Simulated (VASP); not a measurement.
A run of VASP 6.6.1 is set up as follows.

Contents of INCAR:

```
PREC     = Accurate       # precision mode
ENCUT    = 1340           # plane-wave cutoff, eV
EDIFF    = 1E-6           # SCF threshold, eV
ISMEAR   = 0              # smearing method
SIGMA    = 0.05           # smearing width, eV
LREAL    = False          # projectors in reciprocal space
LASPH    = True           # aspherical terms in the spheres
NELM     = 120            # most SCF steps
ALGO     = Normal         # electronic algorithm
ISIF     = 2              # what is computed and relaxed
LWAVE    = False          # write WAVECAR
LCHARG   = False          # write CHGCAR
NBANDS   = 25             # bands
GGA_COMPAT= False
```

Contents of KPOINTS:

```
regular mesh
0
Gamma
  6 6 10
```

Contents of POSCAR:

```
SiO2
1.0
    3.9106247882      0.0000000000      0.0000000000
    0.0000000000      3.9106247882      0.0000000000
    0.0000000000      0.0000000000      3.0045330248
Si O
2 4
Direct
    0.5000000000      0.5000000000      0.5000000000
    0.0000000000      0.0000000000      0.0000000000
    0.6944252994      0.6944252994      0.0000000000
    0.1944252994      0.8055747006      0.5000000000
    0.3055747006      0.3055747006      0.0000000000
    0.8055747006      0.1944252994      0.5000000000
```

Potentials or basis: VASP PAW LDA potentials, release 64 (Si, O_h).

Launch:

```sh
$ cat potpaw_LDA.64/Si/POTCAR potpaw_LDA.64/O_h/POTCAR > POTCAR
$ mpirun -np 1 vasp_std > vasp.out
```

(1) Predict the band gap on the k mesh.

(2) Estimate the largest force.

## Answers

(1) 4.65 eV.

(2) 0.738 eV/Å.

Time and hardware: the LDA single point behind this (6 atoms in its input) took 3.3 min (wall time) on one MPI rank of Intel Xeon Platinum 8259CL (Skylake/Cascade Lake). The host was shared with other jobs.
